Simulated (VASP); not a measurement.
# SiC2 (F222) in VASP: a series of runs

SiC2 is run at these levels: PBE; tasks: single point.

Everything below comes from runs of VASP 6.6.1. Logs are shortened: lines on timing, memory, paths and dates and some standing lists are left out, and cuts for length are marked.

**1. The cell of the first run**

It takes space group F222 (No. 22, orthorhombic). The conventional cell has a = 3.488 Å, b = 4.893 Å, c = 7.338 Å, α = 90.00°, β = 90.00°, γ = 90.00°. Within 2.5 Å of Si (site symmetry 222) lie 4 C at 1.89 Å. Within 1.8 Å of C (site symmetry 2) lie 1 C at 1.37 Å.

**2. Single point, PBE**

INCAR reads:

```
SYSTEM = SiC2
PREC = Accurate
ENCUT = 600
EDIFF = 1E-6
ISMEAR = 0
SIGMA = 0.1
LREAL = .False.
LASPH = .True.
NELM = 120
ALGO = Normal
ISIF = 2
LWAVE = .False.
LCHARG = .False.
GGA = PE
NBANDS = 13
GGA_COMPAT = .False.
```

KPOINTS reads:

```
Automatic mesh
0
Gamma
  6 6 6
  0 0 0
```

POSCAR reads:

```
SiC2
1.0
    0.0000000000      2.4465762452      3.6688105595
    1.7440789994      0.0000000000      3.6688105595
    1.7440789994      2.4465762452      0.0000000000
Si C
1 2
Direct
    0.5000000000      0.5000000000      0.5000000000
    0.3430440429      0.3430440429      0.1569559571
    0.1569559571      0.1569559571      0.3430440429
```

Potentials or basis: VASP PAW PBE potentials, release 64 (Si, C).

Run with:

```sh
$ cat potpaw_PBE.64/Si/POTCAR potpaw_PBE.64/C/POTCAR > POTCAR
$ mpirun -np 1 vasp_std > vasp.out
```

OUTCAR:

```text
SYSTEM = SiC2
   PREC = Accurate
   ENCUT = 600
   EDIFF = 1E-6
   ISMEAR = 0
   LREAL = .False.
   LASPH = .True.
   NELM = 120
   ISIF = 2
   GGA = PE

 ion  position               nearest neighbor table
   1  0.500  0.500  0.500-   3 1.89   3 1.89   2 1.89   2 1.89
   2  0.343  0.343  0.157-   3 1.37   1 1.89   1 1.89
   3  0.157  0.157  0.343-   2 1.37   1 1.89   1 1.89

  LATTYP: Found a face centered orthorhombic cell.
 ALAT       =     3.4881579988
 B/A-ratio  =     1.4027898083
 C/A-ratio  =     2.1035804919

  Lattice vectors:

 A1 = (   0.0000000000,   2.4465762452,   3.6688105595)
 A2 = (   1.7440789994,   0.0000000000,   3.6688105595)
 A3 = (   1.7440789994,   2.4465762452,   0.0000000000)

Analysis of symmetry for initial positions (statically):
=====================================================================
 Subroutine PRICEL returns:
 Original cell was already a primitive cell.

 Routine SETGRP: Setting up the symmetry group for a
 face centered orthorhombic supercell.

 Subroutine GETGRP returns: Found  4 space group operations
 (whereof  4 operations were pure point group operations)
 out of a pool of  8 trial point group operations.

The static configuration has the point symmetry D_2 .

Analysis of symmetry for dynamics (positions and initial velocities):
=====================================================================
 Subroutine PRICEL returns:
 Original cell was already a primitive cell.

 Routine SETGRP: Setting up the symmetry group for a
 face centered orthorhombic supercell.

 Subroutine GETGRP returns: Found  4 space group operations
 (whereof  4 operations were pure point group operations)
 out of a pool of  8 trial point group operations.

The dynamic configuration has the point symmetry D_2 .

 Subroutine INISYM returns: Found  4 space group operations
 (whereof  4 operations are pure point group operations),
 and found     1 'primitive' translations

----------------------------------------------------------------------------------------

                                     Primitive cell

  volume of cell :      31.3098

  direct lattice vectors                    reciprocal lattice vectors
     0.000000000  2.446576245  3.668810559    -0.286684262  0.204367226  0.136283951
     1.744078999  0.000000000  3.668810559     0.286684262 -0.204367226  0.136283951
     1.744078999  2.446576245  0.000000000     0.286684262  0.204367226 -0.136283951

  length of vectors
     4.409751268  4.062263221  3.004587639     0.377527673  0.377527673  0.377527673

  position of ions in fractional coordinates (direct lattice)
     0.500000000  0.500000000  0.500000000
[... 89 lines left out ...]
   TEBEG  =    0.0;   TEEND  =   0.0 temperature during run
   PSTRESS=    0.0 pullay stress
   NELECT =      12.0000    total number of electrons
   NUPDOWN=      -1.0000    fix difference up-down
   EMIN   =  10.00;   EMAX   =-10.00  energy-range for DOS
   EFERMI =   0.00;   METHOD = LEGACY
   ISMEAR =     0;   SIGMA  =   0.10  broadening in eV -4-tet -1-fermi 0-gaus
   EFERMI_NEDOS =   21; number of points for ismear=-14 and -15
   IALGO  =     38    algorithm
   IMIX   =      4    mixing-type and parameters
     AMIX     =   0.40;   BMIX     =  1.00
     AMIX_MAG =   1.60;   BMIX_MAG =  1.00
  volume/ion in A,a.u.               =      10.44        70.43
  Fermi-wavevector in a.u.,A,eV,Ry     =   1.189164  2.247195 19.240157  1.414112
  Thomas-Fermi vector in A             =   2.325278
   LORBIT       =      0    0 simple, 1 ext, 2 COOP (PROOUT), +10 PAW based schemes
   GGA     = PE    functional components
   LHFCALC =     F    Hartree Fock is set to
   AEXX    =    0.0000 exact exchange contribution
   IVDW    =     0    specifies the selected vdW correction
   LEPSILON=     F    determine dielectric tensor
   LRPA    =     F    only Hartree local field effects (RPA)
 non-spin polarized calculation
 Gauss-broadening in eV      SIGMA  =   0.10
  energy-cutoff  :      600.00
  volume of cell :       31.31
 maximum number of plane-waves:      1062
   NGX = 17   NGY = 17   NGZ = 13

 number of electron      12.0000000 magnetization

 Free energy of the ion-electron system (eV)
  ---------------------------------------------------
  ext. energy  EPLUGINS =         0.00000000
  ---------------------------------------------------
  free energy    TOTEN  =       -21.99359236 eV

  energy without entropy =      -21.98975518  energy(sigma->0) =      -21.99167377

 E-fermi :   7.0418     XC(G=0): -10.9482

 val. band max:        7.0412895102   @ k =   0.5000   0.1667   0.3333
 cond. band min:       7.0449721523   @ k =  -0.1667   0.0000   0.1667
 fundamental gap:      0.0036826421
 Fermi energy:         7.0417610815

 k-point     1 :       0.0000    0.0000    0.0000
  band No.  band energies     occupation
      1      -9.6922      2.00000
      2      -2.1723      2.00000
      3      -1.2433      2.00000
      4       4.3275      2.00000
      5       4.9010      2.00000
      6       7.7369      0.00000
      7       7.9989      0.00000
      8      11.0524      0.00000
      9      13.1378      0.00000
     10      16.5895      0.00000
     11      17.3199      0.00000
     12      17.8410      0.00000
     13      17.9772      0.00000
[... 354 lines left out ...]
  band No.  band energies     occupation
      1      -8.3923      2.00000
      2      -5.3120      2.00000
      3       2.1869      2.00000
      4       2.8818      2.00000
      5       3.2053      2.00000
      6       7.3025      0.00023
      7       9.4922      0.00000
      8      11.2934      0.00000
      9      14.1877      0.00000
     10      15.4399      0.00000
     11      15.7293      0.00000
     12      16.0260      0.00000
     13      18.3752      0.00000

 [... further k-points ...]
[... 5 lines left out ...]
  --------------------------------------------------------------------------------------
  -------------------------------------------------------------------------------------
  Total       -0.0608725     -0.1771937      0.1309497      0.0000000      0.0000000      0.0000000
  in kB       -3.1149510     -9.0673136      6.7009274      0.0000000      0.0000000      0.0000000
  external PRESSURE =      -1.8271124 kB  Pullay stress =       0.0000000 kB

 VOLUME and BASIS-vectors are now :
 -----------------------------------------------------------------------------
  energy-cutoff  :      600.00
  volume of cell :       31.31
      direct lattice vectors                 reciprocal lattice vectors
     0.000000000  2.446576245  3.668810559    -0.286684262  0.204367226  0.136283951
     1.744078999  0.000000000  3.668810559     0.286684262 -0.204367226  0.136283951
     1.744078999  2.446576245  0.000000000     0.286684262  0.204367226 -0.136283951

 POSITION                                       TOTAL-FORCE (eV/Angst)
 -----------------------------------------------------------------------------------
      1.74408      2.44658      3.66881        -0.000000     -0.000000     -0.000000
      0.87204      1.22329      2.51713         0.000000      0.000000      0.038526
      0.87204      1.22329      1.15168         0.000000      0.000000     -0.038526
 -----------------------------------------------------------------------------------
    total drift:                                0.000001      0.000000      0.000000

  FREE ENERGIE OF THE ION-ELECTRON SYSTEM (eV)
  ---------------------------------------------------
  free  energy   TOTEN  =       -21.9935923568 eV

  energy  without entropy=      -21.9897551766  energy(sigma->0) =      -21.99167377
```

It took 16 s on 1 thread of Intel Xeon (Emerald Rapids), shared host; peak memory 0.17 GiB.

What came out:

```yaml
Free_energy: -21.9936 eV
Pressure: -0.2 GPa
Largest_force: 0.039 eV/Å
Band_gap_on_the_k_mesh: zero (bands 6 and 7 overlap by 3.59 eV)
```

Forces in eV/Å, atoms in the order of the input:
```
Si   0.000  0.000  0.000
C    0.000  0.000  0.039
C    0.000  0.000 -0.039
```

Levels at points of the mesh, in eV from the Fermi level:
| k point | band 4 | band 5 | band 6 | band 7 | band 8 | band 9 |
| --- | --- | --- | --- | --- | --- | --- |
| (0.00, 0.00, 0.00) | -2.71 | -2.14 | 0.70 | 0.96 | 4.01 | 6.10 |
| (0.50, 0.00, 0.00) | -6.51 | -3.02 | -1.61 | 1.58 | 5.25 | 5.61 |
| (0.50, 0.50, 0.00) | -3.40 | -3.04 | 2.48 | 2.96 | 3.73 | 6.70 |
| (0.50, 0.00, 0.50) | -7.07 | -4.49 | -1.32 | -0.48 | 2.95 | 4.08 |
| (0.00, 0.50, 0.50) | -6.76 | -4.44 | -3.88 | 2.25 | 2.35 | 6.14 |

Caveat: the k points lie up to 0.40 Å⁻¹ apart, too coarse for converged energies and pressures of a metal.

**3. Single point, PBE, collinear spin**

INCAR reads:

```
SYSTEM = SiC2
  PREC = Accurate
  ENCUT = 600
  EDIFF = 1E-6
  ISMEAR = 0
  SIGMA = 0.1
  LREAL = .False.
  LASPH = .True.
  NELM = 200
  ALGO = Normal
  ISIF = 2
  LWAVE = .False.
  LCHARG = .False.
  ISPIN = 2
  MAGMOM = 0 1 1
  LORBIT = 11
  GGA = PE
  NBANDS = 17
  GGA_COMPAT = .False.
```

KPOINTS reads:

```
regular mesh
0
Gamma
  6 6 6
  0 0 0
```

POSCAR is that of step 2.

Potentials or basis: VASP PAW PBE potentials, release 64 (Si, C).

Run with:

```sh
$ cat potpaw_PBE.64/Si/POTCAR potpaw_PBE.64/C/POTCAR > POTCAR
$ mpirun -np 1 vasp_std > vasp.out
```

OUTCAR:

```text
SYSTEM = SiC2
   PREC = Accurate
   ENCUT = 600
   EDIFF = 1E-6
   ISMEAR = 0
   LREAL = .False.
   LASPH = .True.
   NELM = 200
   ISIF = 2
   ISPIN = 2
   LORBIT = 11
   GGA = PE

 ion  position               nearest neighbor table
   1  0.500  0.500  0.500-   3 1.89   3 1.89   2 1.89   2 1.89
   2  0.343  0.343  0.157-   3 1.37   1 1.89   1 1.89
   3  0.157  0.157  0.343-   2 1.37   1 1.89   1 1.89

  LATTYP: Found a face centered orthorhombic cell.
 ALAT       =     3.4881579988
 B/A-ratio  =     1.4027898083
 C/A-ratio  =     2.1035804919

  Lattice vectors:

 A1 = (   0.0000000000,   2.4465762452,   3.6688105595)
 A2 = (   1.7440789994,   0.0000000000,   3.6688105595)
 A3 = (   1.7440789994,   2.4465762452,   0.0000000000)

Analysis of symmetry for initial positions (statically):
=====================================================================
 Subroutine PRICEL returns:
 Original cell was already a primitive cell.

 Routine SETGRP: Setting up the symmetry group for a
 face centered orthorhombic supercell.

 Subroutine GETGRP returns: Found  4 space group operations
 (whereof  4 operations were pure point group operations)
 out of a pool of  8 trial point group operations.

The static configuration has the point symmetry D_2 .

Analysis of symmetry for dynamics (positions and initial velocities):
=====================================================================
 Subroutine PRICEL returns:
 Original cell was already a primitive cell.

 Routine SETGRP: Setting up the symmetry group for a
 face centered orthorhombic supercell.

 Subroutine GETGRP returns: Found  4 space group operations
 (whereof  4 operations were pure point group operations)
 out of a pool of  8 trial point group operations.

The dynamic configuration has the point symmetry D_2 .

Analysis of structural, dynamic, and magnetic symmetry:
=====================================================================
 Subroutine PRICEL returns:
 Original cell was already a primitive cell.

[... 153 lines left out ...]
  ext. energy  EPLUGINS =         0.00000000
  ---------------------------------------------------
  free energy    TOTEN  =       -21.99359242 eV

  energy without entropy =      -21.98975530  energy(sigma->0) =      -21.99167386

 E-fermi :   7.0418     XC(G=0): -10.9482

 val. band max:        7.0413505523   @ k =   0.5000   0.1667   0.3333
 cond. band min:       7.0449744608   @ k =  -0.1667   0.0000   0.1667
 fundamental gap:      0.0036239084
 Fermi energy:         7.0417914554

 spin component 1

 k-point     1 :       0.0000    0.0000    0.0000
  band No.  band energies     occupation
      1      -9.6921      1.00000
      2      -2.1722      1.00000
      3      -1.2432      1.00000
      4       4.3275      1.00000
      5       4.9011      1.00000
      6       7.7370      0.00000
[... 459 lines left out ...]
      6       7.3026      0.00011
[... 9 lines left out ...]
     16      24.3972      0.00000
     17      25.9154      0.00000

 [... further k-points ...]

 spin component 2

 k-point     1 :       0.0000    0.0000    0.0000
  band No.  band energies     occupation
      1      -9.6922      1.00000
      2      -2.1722      1.00000
      3      -1.2433      1.00000
      4       4.3275      1.00000
      5       4.9011      1.00000
      6       7.7369      0.00000
[... 459 lines left out ...]
      6       7.3026      0.00011
[... 9 lines left out ...]
     16      24.3972      0.00000
     17      25.9154      0.00000

 [... further k-points ...]
[... 5 lines left out ...]
  --------------------------------------------------------------------------------------
  -------------------------------------------------------------------------------------
  Total       -0.0605591     -0.1769681      0.1314753      0.0000000      0.0000000      0.0000000
  in kB       -3.0989146     -9.0557719      6.7278244      0.0000000      0.0000000      0.0000000
  external PRESSURE =      -1.8089540 kB  Pullay stress =       0.0000000 kB

 VOLUME and BASIS-vectors are now :
 -----------------------------------------------------------------------------
  energy-cutoff  :      600.00
  volume of cell :       31.31
      direct lattice vectors                 reciprocal lattice vectors
     0.000000000  2.446576245  3.668810559    -0.286684262  0.204367226  0.136283951
     1.744078999  0.000000000  3.668810559     0.286684262 -0.204367226  0.136283951
     1.744078999  2.446576245  0.000000000     0.286684262  0.204367226 -0.136283951

 POSITION                                       TOTAL-FORCE (eV/Angst)
 -----------------------------------------------------------------------------------
      1.74408      2.44658      3.66881        -0.000000     -0.000000      0.000000
      0.87204      1.22329      2.51713         0.000000      0.000000      0.038559
      0.87204      1.22329      1.15168         0.000000      0.000000     -0.038559
 -----------------------------------------------------------------------------------
    total drift:                                0.000001      0.000000      0.000000

  FREE ENERGIE OF THE ION-ELECTRON SYSTEM (eV)
  ---------------------------------------------------
  free  energy   TOTEN  =       -21.9935924179 eV

  energy  without entropy=      -21.9897552965  energy(sigma->0) =      -21.99167386

 total charge

# of ion       s       p       d       tot
------------------------------------------
    1        0.729   0.922   0.000   1.651
    2        0.878   1.641   0.000   2.519
    3        0.878   1.641   0.000   2.519
--------------------------------------------------
tot          2.484   4.204   0.000   6.688

 magnetization (x)

# of ion       s       p       d       tot
------------------------------------------
    1        0.000   0.000   0.000   0.000
    2       -0.000  -0.000   0.000  -0.000
    3       -0.000  -0.000   0.000  -0.000
--------------------------------------------------
tot          0.000  -0.000   0.000  -0.000
```

Wall time 98 s (1 thread of Intel Xeon 8481C, shared host); peak memory 0.2 GiB.

What came out:

| Item | Value |
| --- | --- |
| Free energy | -21.9936 eV |
| Pressure | -0.2 GPa |
| Largest force | 0.039 eV/Å |
| Band gap on the k mesh | zero (filled and empty bands overlap) |
| Net moment | 0.00 μB per cell |
| Valence electrons inside the program's atomic spheres | Si 1.65; C 2.52 |

Forces in eV/Å, atoms in the order of the input:
```
Si   0.000  0.000  0.000
C    0.000  0.000  0.039
C    0.000  0.000 -0.039
```

Stress tensor (GPa, compression positive):
```
-0.31  0.00  0.00
 0.00 -0.91  0.00
 0.00  0.00  0.67
```

Caveat: the k points lie up to 0.40 Å⁻¹ apart, too coarse for converged energies and pressures of a metal.
